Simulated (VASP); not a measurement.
The system is Ag2O.

```
CELL_PARAMETERS angstrom
4.62169 0.00000 0.00000
0.00000 4.62169 0.00000
0.00000 0.00000 4.62169
ATOMIC_POSITIONS crystal
Ag 0.75000 0.25000 0.75000
Ag 0.75000 0.75000 0.25000
Ag 0.25000 0.75000 0.75000
Ag 0.25000 0.25000 0.25000
O 0.50000 0.50000 0.50000
O 0.00000 0.00000 0.00000
```

Base run:

| Quantity | Value |
| --- | --- |
| Program | VASP 6.6.1 |
| Functional | PBE |
| Potentials or basis | VASP PAW PBE potentials, release 64 (Ag, O) |
| Cutoff | 600 eV |
| k mesh | 6 × 6 × 6 |
| Occupations | fermi-dirac, width 0.05 eV |
| Spin | no spin polarisation |

Its results: pressure 11.4 GPa.

**Question.** The run is repeated on the same cell with these changes: functional from PBE to PBEsol. What comes out?

**Answer.** Pressure 5.2 GPa.

PBEsol binds more tightly than PBE, so the same cell stands under less pressure.

Caveats: the cell stands under pressure; the PAW data sets were made with another functional, which shifts forces and pressure a little (at least some runs).

Wall times with 6 atoms in the input: PBEsol single point, 1.8 min on one MPI rank of AMD EPYC 7R43 (Zen 3); PBE single point, 2.6 min on one MPI rank of Intel Xeon 8259CL. Launch command: `mpirun -np 1 vasp_std > vasp.out`. This isn't a like-for-like benchmark. The hosts were shared with other jobs.
